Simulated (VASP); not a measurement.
# KRu4O8 in VASP: further runs

Runs on KRu4O8. Level: PBEsol+U. Tasks: single point.

Everything below comes from runs of VASP 6.6.1. Logs are shortened: lines on timing, memory, paths and dates and some standing lists are left out, and cuts for length are marked.

**1. The cell of the first run**

The cell holds a slab with vacuum, 13 atoms: a = 3.173 Å, b = 7.250 Å, c = 19.275 Å, α = 90.00°, β = 90.00°, γ = 77.40°.

**2. Single point, PBEsol+U**

Contents of INCAR:

```
PREC     = Accurate       # precision mode
ENCUT    = 520            # plane-wave cutoff, eV
EDIFF    = 1E-6           # SCF threshold, eV
ISMEAR   = -1             # smearing method
SIGMA    = 0.1            # smearing width, eV
LREAL    = False          # projectors in reciprocal space
LASPH    = True           # aspherical terms in the spheres
NELM     = 200            # most SCF steps
ALGO     = Normal         # electronic algorithm
ISIF     = 2              # what is computed and relaxed
LWAVE    = False          # write WAVECAR
LCHARG   = False          # write CHGCAR
LMAXMIX  = 4              # l up to which the mixer works
LDAU     = True           # DFT+U
LDAUTYPE = 2            
LDAUL    = -1 -1 2        # shell
LDAUU    = 0 0 3          # U, eV
LDAUJ    = 0 0 0        
LDAUPRINT= 1            
GGA      = PS             # functional
NBANDS   = 68             # bands
GGA_COMPAT= False        
NELMDL   = -8
```

Contents of KPOINTS:

```
Automatic mesh
0
Gamma
  5 2 1
```

Contents of POSCAR:

```
KRu4O8
1.0
    3.1732590000      0.0000000000      0.0000000000
    1.5820690000      7.0750620000      0.0000000000
    0.0000000000      0.0000000000     19.2749780000
O K Ru
8 1 4
Direct
    0.8318055034      0.3812366591      0.2631769022
    0.3272843829      0.2863597520      0.1535985151
    0.6973830935      0.6304439452      0.1129166010
    0.1613122912      0.6916944332      0.2326149996
    0.0230780989      0.9650263136      0.1375055785
    0.6374145653      0.6591460259      0.3548766178
    0.4929808083      0.0433338959      0.2531664628
    0.8174538967      0.3561204128      0.0267024429
    0.4715552852      0.9923220461      0.0104513219
    0.8804169049      0.1838163397      0.1968722351
    0.2597315595      0.4792752346      0.0743772574
    0.5665664324      0.8192562835      0.1875392543
    0.2149083828      0.5244512345      0.3111846872
```

Potentials or basis: VASP PAW PBE potentials, release 64 (O, K_sv, Ru_pv).

Started as:

```bash
> cat potpaw_PBE.64/O/POTCAR potpaw_PBE.64/K_sv/POTCAR potpaw_PBE.64/Ru_pv/POTCAR > POTCAR
> mpirun -np 1 vasp_std > vasp.out
```

OUTCAR:

```text
PREC = Accurate
   ENCUT = 520
   EDIFF = 1E-6
   ISMEAR = -1
   LREAL = False
   LASPH = True
   NELM = 200
   ISIF = 2
   GGA = PS
   NELMDL = -8

 ion  position               nearest neighbor table
   1  0.832  0.381  0.263-  10 1.90  13 1.99  13 2.21
   2  0.327  0.286  0.154-  10 1.93  10 1.94  11 2.05
   3  0.697  0.630  0.113-  12 1.97  11 2.02  11 2.08
   4  0.161  0.692  0.233-  13 1.92  12 1.94  12 2.10
   5  0.023  0.965  0.138-  10 1.93  12 2.06  12 2.19   9 2.86
   6  0.637  0.659  0.355-  13 2.01  13 2.06
   7  0.493  0.043  0.253-  12 2.03  10 2.07  10 2.26
   8  0.817  0.356  0.027-  11 2.02  11 2.04
   9  0.472  0.992  0.010-   5 2.86
  10  0.880  0.184  0.197-   1 1.90   5 1.93   2 1.93   2 1.94   7 2.07   7 2.26  12 3.03  12 3.04

  11  0.260  0.479  0.074-   3 2.02   8 2.02   8 2.04   2 2.05   3 2.08
  12  0.567  0.819  0.188-   4 1.94   3 1.97   7 2.03   5 2.06   4 2.10   5 2.19  10 3.03  10 3.04

  13  0.215  0.524  0.311-   4 1.92   1 1.99   6 2.01   6 2.06   1 2.21

  LATTYP: Found a simple monoclinic cell.
 ALAT       =     3.1732590000
 B/A-ratio  =     6.0741899731
 C/A-ratio  =     2.2846509791
 COS(beta)  =    -0.2182227564

  Lattice vectors:

 A1 = (   3.1732590000,   0.0000000000,   0.0000000000)
 A2 = (   0.0000000000,   0.0000000000,  19.2749780000)
 A3 = (  -1.5820690000,  -7.0750620000,   0.0000000000)

Analysis of symmetry for initial positions (statically):
=====================================================================
 Subroutine PRICEL returns:
 Original cell was already a primitive cell.

 Routine SETGRP: Setting up the symmetry group for a
 simple monoclinic supercell.

 Subroutine GETGRP returns: Found  1 space group operations
 (whereof  1 operations were pure point group operations)
 out of a pool of  4 trial point group operations.

The static configuration has the point symmetry C_1 .

Analysis of symmetry for dynamics (positions and initial velocities):
=====================================================================
 Subroutine PRICEL returns:
 Original cell was already a primitive cell.

 Routine SETGRP: Setting up the symmetry group for a
 simple monoclinic supercell.

 Subroutine GETGRP returns: Found  1 space group operations
 (whereof  1 operations were pure point group operations)
 out of a pool of  4 trial point group operations.

The dynamic configuration has the point symmetry C_1 .

 Subroutine INISYM returns: Found  1 space group operations
 (whereof  1 operations are pure point group operations),
 and found     1 'primitive' translations

----------------------------------------------------------------------------------------

                                     Primitive cell

  volume of cell :     432.7426

  direct lattice vectors                    reciprocal lattice vectors
     3.173259000  0.000000000  0.000000000     0.315133432 -0.070467628  0.000000000
     1.582069000  7.075062000  0.000000000     0.000000000  0.141341518  0.000000000
     0.000000000  0.000000000 19.274978000     0.000000000  0.000000000  0.051880734

  length of vectors
     3.173259000  7.249789281 19.274978000     0.322916037  0.141341518  0.051880734

  position of ions in fractional coordinates (direct lattice)
     0.831805503  0.381236659  0.263176902
     0.327284383  0.286359752  0.153598515
[... 66 lines left out ...]
   dimension x,y,z NGXF=    48 NGYF=  108 NGZF=  288
   ions per type =               8   1   4
   NGX,Y,Z   is equivalent  to a cutoff of  12.57, 12.38, 12.42 a.u.
   NGXF,Y,Z  is equivalent  to a cutoff of  25.15, 24.77, 24.84 a.u.
 SYSTEM =  unknown system
   PREC   = accura    normal or accurate (medium, high low for compatibility)
   ISTART =      0    job   : 0-new  1-cont  2-samecut
   ICHARG =      2    charge: 1-file 2-atom 10-const
   ISPIN  =      1    spin polarized calculation?
   LNONCOLLINEAR =      F non collinear calculations
   LSORBIT =      F    spin-orbit coupling
   LASPH  =      T    aspherical Exc in radial PAW
   ENCUT  =  520.0 eV  38.22 Ry    6.18 a.u.   5.90 13.48 35.84*2*pi/ulx,y,z
   NELM   =    200;   NELMIN=  2; NELMDL= -8     # of ELM steps
   EDIFF  = 0.1E-05   stopping-criterion for ELM
   LREAL  =      F    real-space projection
   EDIFFG = 0.1E-04   stopping-criterion for IOM
   NSW    =      0    number of steps for IOM
   IBRION =     -1    ionic relax: 0-MD 1-quasi-New 2-CG
   NFREE  =      0    steps in history (QN), initial steepest desc. (CG)
   ISIF   =      2    stress and relaxation
   ISYM   =      2    0-nonsym 1-usesym 2-fastsym
   POTIM  = 0.5000    time-step for ionic-motion
   TEBEG  =    0.0;   TEEND  =   0.0 temperature during run
   PSTRESS=    0.0 pullay stress
   NELECT =     113.0000    total number of electrons
   NUPDOWN=      -1.0000    fix difference up-down
   EMIN   =  10.00;   EMAX   =-10.00  energy-range for DOS
   EFERMI =   0.00;   METHOD = LEGACY
   ISMEAR =    -1;   SIGMA  =   0.10  broadening in eV -4-tet -1-fermi 0-gaus
   EFERMI_NEDOS =   21; number of points for ismear=-14 and -15
   IALGO  =     38    algorithm
   IMIX   =      4    mixing-type and parameters
     AMIX     =   0.40;   BMIX     =  1.00
     AMIX_MAG =   1.60;   BMIX_MAG =  1.00
  volume/ion in A,a.u.               =      33.29       224.64
  Fermi-wavevector in a.u.,A,eV,Ry     =   1.046384  1.977379 14.897284  1.094919
  Thomas-Fermi vector in A             =   2.181220
   LORBIT       =      0    0 simple, 1 ext, 2 COOP (PROOUT), +10 PAW based schemes
 LDA+U is selected, type is set to LDAUTYPE =  2
   angular momentum for each species LDAUL =    -1   -1    2
   U (eV)           for each species LDAUU =   0.0  0.0  3.0
   J (eV)           for each species LDAUJ =   0.0  0.0  0.0
   GGA     = PS    functional components
   LHFCALC =     F    Hartree Fock is set to
   AEXX    =    0.0000 exact exchange contribution
   IVDW    =     0    specifies the selected vdW correction
   LEPSILON=     F    determine dielectric tensor
   LRPA    =     F    only Hartree local field effects (RPA)
 non-spin polarized calculation
  energy-cutoff  :      520.00
  volume of cell :      432.74
 maximum number of plane-waves:     11688
 NGX is ok and might be reduce to    24
   NGX = 11   NGY = 27   NGZ = 71

atom =  10  type =  3  l = 2

 onsite density matrix

spin component  1
[... 116 lines left out ...]
  o =  0.3775  v =  0.6598 -0.3861  0.3060  0.5289 -0.2053  0.0000  0.0000  0.0000  0.0000  0.0000      0.0000  0.0000  0.0000  0.0000  0.0000  0.0000  0.0000  0.0000  0.0000  0.0000
  o =  0.3775  v =  0.0000  0.0000  0.0000  0.0000  0.0000  0.6598 -0.3861  0.3060  0.5289 -0.2053      0.0000  0.0000  0.0000  0.0000  0.0000  0.0000  0.0000  0.0000  0.0000  0.0000
  o =  0.4002  v = -0.3542 -0.6600  0.4525 -0.4048 -0.2653  0.0000  0.0000  0.0000  0.0000  0.0000      0.0000  0.0000  0.0000  0.0000  0.0000  0.0000  0.0000  0.0000  0.0000  0.0000
  o =  0.4002  v =  0.0000  0.0000  0.0000  0.0000  0.0000 -0.3542 -0.6600  0.4525 -0.4048 -0.2653      0.0000  0.0000  0.0000  0.0000  0.0000  0.0000  0.0000  0.0000  0.0000  0.0000
  o =  0.5931  v = -0.3047  0.0709  0.5751  0.3576  0.6659  0.0000  0.0000  0.0000  0.0000  0.0000      0.0000  0.0000  0.0000  0.0000  0.0000  0.0000  0.0000  0.0000  0.0000  0.0000
  o =  0.5931  v =  0.0000  0.0000  0.0000  0.0000  0.0000 -0.3047  0.0709  0.5751  0.3576  0.6659      0.0000  0.0000  0.0000  0.0000  0.0000  0.0000  0.0000  0.0000  0.0000  0.0000
  o =  0.7689  v =  0.5875  0.0350  0.1936 -0.6466  0.4451  0.0000  0.0000  0.0000  0.0000  0.0000      0.0000  0.0000  0.0000  0.0000  0.0000  0.0000  0.0000  0.0000  0.0000  0.0000
  o =  0.7689  v =  0.0000  0.0000  0.0000  0.0000  0.0000  0.5875  0.0350  0.1936 -0.6466  0.4451      0.0000  0.0000  0.0000  0.0000  0.0000  0.0000  0.0000  0.0000  0.0000  0.0000
  o =  0.7971  v =  0.0000  0.0000  0.0000  0.0000  0.0000 -0.0344 -0.6396 -0.5774  0.1025  0.4959      0.0000  0.0000  0.0000  0.0000  0.0000  0.0000  0.0000  0.0000  0.0000  0.0000
  o =  0.7971  v = -0.0344 -0.6396 -0.5774  0.1025  0.4959  0.0000  0.0000  0.0000  0.0000  0.0000      0.0000  0.0000  0.0000  0.0000  0.0000  0.0000  0.0000  0.0000  0.0000  0.0000

 number of electron     113.0000002 magnetization

 Free energy of the ion-electron system (eV)
  ---------------------------------------------------
  ext. energy  EPLUGINS =         0.00000000
  ---------------------------------------------------
  free energy    TOTEN  =       -79.97366620 eV

  energy without entropy =      -79.69674153  energy(sigma->0) =      -79.83520386

 E-fermi :  -0.4965     XC(G=0):  -4.9404

 val. band max:       -0.5192630877   @ k =   0.2000   0.0000   0.0000
 cond. band min:      -0.4696080042   @ k =   0.2000   0.5000   0.0000
 fundamental gap:      0.0496550835
 Fermi energy:        -0.4964901071

 k-point     1 :       0.0000    0.0000    0.0000
  band No.  band energies     occupation
      1     -44.2324      2.00000
      2     -43.8282      2.00000
      3     -43.7811      2.00000
      4     -43.7479      2.00000
      5     -43.6127      2.00000
      6     -43.5906      2.00000
[... 415 lines left out ...]
     67       2.6431      0.00000
     68       3.3201      0.00000

------------------------ aborting loop because EDIFF is reached ----------------------------------------

  FORCE on cell =-STRESS in cart. coord.  units (eV):
  Direction    XX          YY          ZZ          XY          YZ          ZX
  --------------------------------------------------------------------------------------
  -------------------------------------------------------------------------------------
  Total      -17.6686320    -13.1567984    -12.1007846     -0.5743980     -0.9096309     -0.5115357
  in kB      -65.4159791    -48.7114593    -44.8016955     -2.1266393     -3.3677986     -1.8938991
  external PRESSURE =     -52.9763780 kB  Pullay stress =       0.0000000 kB

 VOLUME and BASIS-vectors are now :
 -----------------------------------------------------------------------------
  energy-cutoff  :      520.00
  volume of cell :      432.74
      direct lattice vectors                 reciprocal lattice vectors
     3.173259000  0.000000000  0.000000000     0.315133432 -0.070467628  0.000000000
     1.582069000  7.075062000  0.000000000     0.000000000  0.141341518  0.000000000
     0.000000000  0.000000000 19.274978000     0.000000000  0.000000000  0.051880734

 POSITION                                       TOTAL-FORCE (eV/Angst)
 -----------------------------------------------------------------------------------
      3.24268      2.69727      5.07273        -0.710183      0.359052      1.284365
      1.49160      2.02601      2.96061         0.339501      1.747867     -1.800645
      3.21038      4.46043      2.17647        -0.474728     -0.279359     -0.133335
      1.60619      4.89378      4.48365        -0.722283      0.650805     -0.146580
      1.59997      6.82762      2.65042        -0.831799     -1.269257     -0.399316
      3.06550      4.66350      6.84024        -0.246787     -2.723340     -1.322489
      1.63291      0.30659      4.87978        -0.769628      0.352745     -2.121432
      3.15740      2.51957      0.51469        -0.143245      0.548586      0.563708
      3.06629      7.02074      0.20145         0.028252      0.630910      1.072929
      3.08460      1.30051      3.79471         0.901040     -0.288640      2.779583
      1.58244      3.39090      1.43362         0.293146     -1.703376      0.624676
      3.09398      5.79629      3.61482         1.585033     -0.563741      0.413754
      1.51168      3.71053      5.99808         0.751682      2.537747     -0.815219
 -----------------------------------------------------------------------------------
    total drift:                                0.000462     -0.001558     -0.000694

  FREE ENERGIE OF THE ION-ELECTRON SYSTEM (eV)
  ---------------------------------------------------
  free  energy   TOTEN  =       -79.9736662030 eV

  energy  without entropy=      -79.6967415260  energy(sigma->0) =      -79.83520386
```

It took 4.7 min on 1 thread of Intel Xeon 6975P-C (Granite Rapids), shared host; peak memory 0.49 GiB.

Results:

```yaml
Free_energy: -79.9737 eV
Largest_force: 3.038 eV/Å
```

Forces on the atoms (eV/Å):
```
O   -0.710  0.359  1.284
O    0.340  1.748 -1.801
O   -0.475 -0.279 -0.133
O   -0.722  0.651 -0.147
O   -0.832 -1.269 -0.399
O   -0.247 -2.723 -1.322
O   -0.770  0.353 -2.121
O   -0.143  0.549  0.564
K    0.028  0.631  1.073
Ru   0.901 -0.289  2.780
Ru   0.293 -1.703  0.625
Ru   1.585 -0.564  0.414
Ru   0.752  2.538 -0.815
```

Eigenvalues of the final occupation matrices:
| site | spin | trace | eigenvalues |
| --- | --- | --- | --- |
| site 10 d | 1 | 2.94 | 0.39 0.44 0.59 0.68 0.85 |
| site 10 d | 2 | 2.94 | 0.39 0.44 0.59 0.68 0.85 |
| site 11 d | 1 | 2.96 | 0.36 0.38 0.66 0.72 0.84 |
| site 11 d | 2 | 2.96 | 0.36 0.38 0.66 0.72 0.84 |
| site 12 d | 1 | 2.93 | 0.35 0.40 0.58 0.74 0.87 |
| site 12 d | 2 | 2.93 | 0.35 0.40 0.58 0.74 0.87 |
| site 13 d | 1 | 2.94 | 0.38 0.40 0.59 0.77 0.80 |
| site 13 d | 2 | 2.94 | 0.38 0.40 0.59 0.77 0.80 |

Caveat: the k points lie up to 0.44 Å⁻¹ apart; the PAW data sets were made with another functional, which shifts forces and pressure a little; an odd number of electrons without spin polarisation forces a metal; a magnetic or distorted state may lie lower; U without spin polarisation on a metal has little footing.

**3. Single point, PBEsol+U**

Contents of INCAR:

```
SYSTEM = KRu4O8
PREC = Accurate
ENCUT = 520
EDIFF = 1E-6
ISMEAR = -1
SIGMA = 0.1
LREAL = .FALSE.
LASPH = .TRUE.
NELM = 200
ALGO = Normal
ISIF = 2
LWAVE = .FALSE.
LCHARG = .FALSE.
LMAXMIX = 4
LDAU = .TRUE.
LDAUTYPE = 2
LDAUL = -1 -1 2
LDAUU = 0 0 3
LDAUJ = 0 0 0
LDAUPRINT = 1
GGA = PS
NBANDS = 68
GGA_COMPAT = .FALSE.
NELMDL = -8
```

Contents of KPOINTS:

```
Automatic mesh
0
G
  5 2 1
  0 0 0
```

Contents of POSCAR:

```
KRu4O8
1.0
    3.1732590000      0.0000000000      0.0000000000
    1.5820690000      7.0750620000      0.0000000000
    0.0000000000      0.0000000000     19.2749780000
O K Ru
8 1 4
Direct
    0.8538856299      0.3779637549      0.2623791322
    0.3183249077      0.2896097589      0.1563215273
    0.6931619610      0.6457294650      0.1103583620
    0.1824705628      0.6817835660      0.2313339087
    0.0321789232      0.9756091183      0.1358095454
    0.6464790923      0.6480402575      0.3494502043
    0.5160085412      0.0344449278      0.2503711807
    0.8332553493      0.3711614117      0.0271673462
    0.4556588703      0.9895759217      0.0130036465
    0.8649285052      0.1818200321      0.1985408232
    0.2743155783      0.4768026061      0.0721334157
    0.5577184301      0.8199458888      0.1875299157
    0.2170301532      0.5275548115      0.3125812128
```

Potentials or basis: VASP PAW PBE potentials, release 64 (O, K_sv, Ru_pv).

Started as:

```bash
> cat potpaw_PBE.64/O/POTCAR potpaw_PBE.64/K_sv/POTCAR potpaw_PBE.64/Ru_pv/POTCAR > POTCAR
> mpirun -np 1 vasp_std > vasp.out
```

Wall time 4.5 min (1 thread of Intel Xeon 6975P-C (Granite Rapids), shared host); peak memory 0.49 GiB.

Results (log left out):

```
Free energy   : -79.7171 eV
Largest force : 2.910 eV/Å
```

Forces in eV/Å, atoms in the order of the input:
```
O   -0.951  0.405  1.849
O    0.418  1.555 -2.135
O   -0.494 -0.638 -0.655
O   -1.188  1.347 -0.580
O   -1.040 -1.493 -0.333
O    0.058 -1.274  0.249
O   -1.336  0.537 -0.877
O   -0.300 -0.126 -0.208
K    0.066  0.400  1.065
Ru   1.984  0.734  1.998
Ru   0.385 -0.551  1.795
Ru   1.935 -1.586 -0.153
Ru   0.466  0.689 -2.015
```

Levels at points of the mesh, in eV from the Fermi level:
| k point | band 53 | band 54 | band 55 | band 56 | band 57 | band 58 | band 59 | band 60 |
| --- | --- | --- | --- | --- | --- | --- | --- | --- |
| (0.00, 0.00, 0.00) | -0.83 | -0.66 | -0.40 | -0.18 | -0.05 | 0.13 | 0.33 | 0.53 |
| (0.00, 0.50, 0.00) | -0.80 | -0.47 | -0.30 | -0.22 | -0.02 | 0.14 | 0.37 | 0.70 |

Eigenvalues of the final occupation matrices:
```tsv
site	spin	trace	eigenvalues
site 10 d	1	2.96	0.40 0.45 0.58 0.68 0.85
site 10 d	2	2.96	0.40 0.45 0.58 0.68 0.85
site 11 d	1	2.97	0.36 0.39 0.64 0.74 0.83
site 11 d	2	2.97	0.36 0.39 0.64 0.74 0.83
site 12 d	1	2.95	0.35 0.41 0.55 0.77 0.87
site 12 d	2	2.95	0.35 0.41 0.55 0.77 0.87
site 13 d	1	2.97	0.38 0.41 0.64 0.74 0.79
site 13 d	2	2.97	0.38 0.41 0.64 0.74 0.79
```

Caveat: the k points lie up to 0.44 Å⁻¹ apart; the PAW data sets were made with another functional, which shifts forces and pressure a little; an odd number of electrons without spin polarisation forces a metal; a magnetic or distorted state may lie lower; U without spin polarisation on a metal has little footing.

**4. Single point, PBEsol+U**

INCAR is that of step 3.

KPOINTS is that of step 3.

Contents of POSCAR:

```
KRu4O8
1.0
    3.1732590000      0.0000000000      0.0000000000
    1.5820690000      7.0750620000      0.0000000000
    0.0000000000      0.0000000000     19.2749780000
O K Ru
8 1 4
Direct
    0.8652045377      0.3763090698      0.2638044516
    0.3115170925      0.2976738578      0.1560241988
    0.6871479372      0.6569331831      0.1075587220
    0.1898632099      0.6776245918      0.2296439456
    0.0347500445      0.9799990445      0.1340545240
    0.6567900228      0.6343643349      0.3450318854
    0.5253350534      0.0285017997      0.2467534334
    0.8449138529      0.3835114095      0.0273845189
    0.4419259467      0.9878143824      0.0157460621
    0.8537100231      0.1804453445      0.2003605919
    0.2873665193      0.4743602247      0.0705376681
    0.5526938612      0.8197235586      0.1874787094
    0.2192413874      0.5306015693      0.3133951696
```

Started as:

```bash
> cat potpaw_PBE.64/O/POTCAR potpaw_PBE.64/K_sv/POTCAR potpaw_PBE.64/Ru_pv/POTCAR > POTCAR
> mpirun -np 1 vasp_std > vasp.out
```

Wall time 4.9 min (1 thread of Intel Xeon 6975P-C (Granite Rapids), shared host); peak memory 0.48 GiB.

Results (log left out):

```
Free energy   : -79.4061 eV
Largest force : 3.603 eV/Å
```

Forces in eV/Å, atoms in the order of the input:
```
O   -1.277  0.165  1.614
O    0.374  0.773 -1.456
O   -0.460 -0.612 -0.839
O   -1.426  1.278 -0.617
O   -1.009 -1.131  0.107
O    0.582  0.479  1.994
O   -1.665  0.771  0.394
O   -0.695 -0.703 -0.980
K    0.110  0.237  1.022
Ru   3.032  1.899  0.427
Ru   0.702  0.287  2.631
Ru   1.672 -2.561 -1.123
Ru   0.060 -0.883 -3.174
```

Levels at points of the mesh, in eV from the Fermi level:
```tsv
k point	band 52	band 53	band 54	band 55	band 56	band 57	band 58	band 59	band 60	band 61
(0.00, 0.00, 0.00)	-1.15	-0.92	-0.64	-0.26	-0.08	0.07	0.16	0.28	0.54	0.66
(0.00, 0.50, 0.00)	-1.36	-0.97	-0.44	-0.17	-0.10	0.04	0.19	0.41	0.56	0.81
```

Eigenvalues of the final occupation matrices:
```
     site  spin  trace               eigenvalues
site 10 d     1   2.96  0.39 0.44 0.56 0.72 0.85
site 10 d     2   2.96  0.39 0.44 0.56 0.72 0.85
site 11 d     1   2.98  0.38 0.40 0.61 0.75 0.84
site 11 d     2   2.98  0.38 0.40 0.61 0.75 0.84
site 12 d     1   2.97  0.36 0.43 0.54 0.78 0.87
site 12 d     2   2.97  0.36 0.43 0.54 0.78 0.87
site 13 d     1   3.00  0.40 0.44 0.65 0.72 0.80
site 13 d     2   3.00  0.40 0.44 0.65 0.72 0.80
```

Caveat: the k points lie up to 0.44 Å⁻¹ apart; the PAW data sets were made with another functional, which shifts forces and pressure a little; an odd number of electrons without spin polarisation forces a metal; a magnetic or distorted state may lie lower; U without spin polarisation on a metal has little footing.
